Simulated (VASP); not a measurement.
A run of VASP 6.6.1 is set up as follows.

File INCAR:

```
PREC = Accurate ; ENCUT = 520
EDIFF = 1E-6 ; ISMEAR = -1
SIGMA = 0.05 ; LREAL = False
LASPH = True ; NELM = 100
ALGO = Normal ; ISIF = 2
LWAVE = False ; LCHARG = False
GGA = PE ; NBANDS = 16
```

File KPOINTS:

```
regular mesh
0
Gamma
  8 8 6
```

File POSCAR:

```
CdBr
1.0
    3.3632311200      0.0000000000      0.0000000000
    0.0000000000      3.3632311200      0.0000000000
    0.0000000000      0.0000000000      4.8437139000
Cd Br
1 1
Direct
   -0.0085920000     -0.0088030000     -0.0011780000
    0.5003820000      0.4955500000      0.5050170000
```

Potentials or basis: VASP PAW PBE potentials, release 64 (Cd, Br).

Launch:

```bash
$ cat potpaw_PBE.64/Cd/POTCAR potpaw_PBE.64/Br/POTCAR > POTCAR
$ mpirun -np 1 vasp_std > vasp.out
```

Problem. Estimate the largest force.

Solution. 0.027 eV/Å.

Problem. What does it give for the band gap on the k mesh?

Solution. Zero (an odd number of electrons rules out a gap without spin polarisation).

Problem. Predict the pressure.

Solution. 0.1 GPa.

Forces in eV/Å, atoms in the order of the input:
```
Cd  -0.012 -0.006 -0.023
Br   0.012  0.006  0.023
```

Caveat: the cell differs from its parent crystal (atoms moved at random); an odd number of electrons without spin polarisation forces a metal; a magnetic or distorted state may lie lower.

The PBE single point behind this (2 atoms in its input) took 84 s on one MPI rank of AMD EPYC 9R45 (Zen 5). The host was shared with other jobs.
